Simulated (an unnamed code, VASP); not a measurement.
InAs: VASP beside the unnamed code

The input POSCAR:

```
InAs
1.0
    0.0000000000      2.9772112161      2.9772112161
    2.9772112161      0.0000000000      2.9772112161
    2.9772112161      2.9772112161      0.0000000000
In As
1 1
Direct
    0.0000000000      0.0000000000      0.0000000000
    0.7500000000      0.7500000000      0.7500000000
```

File INCAR.step1:

```
  PREC = Accurate
  ENCUT = 440
  EDIFF = 1E-5
  ISMEAR = -1
  SIGMA = 0.05
  LREAL = F
  LASPH = T
  NELM = 120
  ALGO = Normal
  ISIF = 2
  LWAVE = T
  GGA = PE
  NBANDS = 21
  GGA_COMPAT = F
```

Contents of INCAR.step2:

```
  PREC = Accurate
  ENCUT = 440
  EDIFF = 1E-6
  ISMEAR = -1
  SIGMA = 0.05
  LREAL = F
  LASPH = T
  NELM = 120
  ALGO = Normal
  ISIF = 2
  LWAVE = F
  LCHARG = T
  METAGGA = R2SCAN
  LHFCALC = T
  AEXX = 0.5
  LMIXTAU = T
  PRECFOCK = Normal
  LELF = T
  LVHAR = T
  ISTART = 1
  NBANDS = 21
  GGA_COMPAT = F
```

KPOINTS

```
Automatic mesh
0
Gamma
  4 4 4
```

input.yaml

```yaml
crystal:
  lattice:
    - [0.0, 2.9772112161, 2.9772112161]
    - [2.9772112161, 0.0, 2.9772112161]
    - [2.9772112161, 2.9772112161, 0.0]
  atoms:
    - { symbol: In, position: [0.0, 0.0, 0.0] }
    - { symbol: As, position: [0.75, 0.75, 0.75] }
hamiltonian:
  xc: r2scan50
  pseudopotentials: { kind: paw }
kpoints:
  mp_grid: { grid: [4, 4, 4] }
scf:
  occupations: { method: fermi_dirac, width: 0.05 }
output:
  forces: true
  stress: true
  eigenvalues: true
```

Alike in both runs: task single point; functional r2SCAN50; k mesh 4 × 4 × 4; occupations fermi-dirac, width 0.05 eV; no spin polarisation.

|  | VASP | unnamed code |
| --- | --- | --- |
| version | VASP 6.6.1 | unnamed code |
| potentials or method | VASP PAW PBE potentials, release 64 (In_d, As_d) | unnamed-code PAW |
| plane-wave cutoff (eV) | 440 | 500 |
| valence electrons in the cell | 28 | 28 |

The unnamed code gave:

| Property | Result |
| --- | --- |
| gap on the k mesh at the Fermi level (eV) | 3.09 |
| least direct gap on the mesh (eV) | 3.09 |

Task: What did VASP give for the same quantities?

Result: gap on the k mesh at the Fermi level (eV): 3.17; least direct gap on the mesh (eV): 3.17.

VASP's potentials were made for PBE, not for r2SCAN50.

The k mesh is coarse, so the values compare programs but aren't converged.

Cost of the runs:

- unnamed code: 16 s of wall time on 2 threads of an Arm Neoverse V2, started by `dft run input.yaml --threads 2 --pin off --max-ram 5632MiB --backend cpu --events-out ev --progress --plain --runs-dir out`.

Each run was timed once on a shared host, so it is rough. A time includes anything else that the run computed. The unnamed code was a development build.
